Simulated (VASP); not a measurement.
Wanted: the native input for a VASP 6.6.1 run.

```yaml
Task: single point
Functional: PBE
Potentials_or_basis: VASP PAW PBE potentials, release 64 (V_sv, N)
Cutoff: 600 eV
k_mesh: 8 × 8 × 8
Occupations: gaussian, width 0.1 eV
Spin: no spin polarisation
Dipole_correction: no
Further_INCAR_settings: ALGO = Normal; EDIFF = 1e-06; NBANDS = 16
```

The structure of VN lies in POSCAR:

```
VN
1.0
    0.0000000000      2.0580419309      2.0580419309
    2.0580419309      0.0000000000      2.0580419309
    2.0580419309      2.0580419309      0.0000000000
V N
1 1
Direct
    0.5000000000      0.5000000000      0.5000000000
    0.0000000000      0.0000000000      0.0000000000
```

One way to write it, as run:

INCAR

```
SYSTEM = VN
PREC     = Accurate       ! precision mode
ENCUT    = 600            ! plane-wave cutoff, eV
EDIFF    = 1E-6           ! SCF threshold, eV
ISMEAR   = 0              ! smearing method
SIGMA    = 0.1            ! smearing width, eV
LREAL    = .FALSE.        ! projectors in reciprocal space
LASPH    = .TRUE.         ! aspherical terms in the spheres
NELM     = 120            ! most SCF steps
ALGO     = Normal         ! electronic algorithm
ISIF     = 2              ! what is computed and relaxed
LWAVE    = .FALSE.        ! write WAVECAR
LCHARG   = .TRUE.         ! write CHGCAR
GGA      = PE             ! functional
LELF     = .TRUE.         ! ELF
LVHAR    = .TRUE.       
NBANDS   = 16             ! bands
GGA_COMPAT= .FALSE.
```

KPOINTS

```
Automatic mesh
0
G
  8 8 8
  0 0 0
```

Potentials or basis: VASP PAW PBE potentials, release 64 (V_sv, N).

Command:

```bash
$ cat potpaw_PBE.64/V_sv/POTCAR potpaw_PBE.64/N/POTCAR > POTCAR
$ mpirun -np 1 vasp_std > vasp.out
```

Results of the run:

* Pressure: 0.7 GPa
* Band gap on the k mesh: zero (band 9 reaches 12.62 eV, above the bottom of band 10 at 10.48 eV)

Caveat: the run has no spin polarisation.

It took 4.4 s on 1 thread of Intel(R) Xeon(R) 6975P-C (Granite Rapids), on a shared host, peak memory 0.14 GiB.
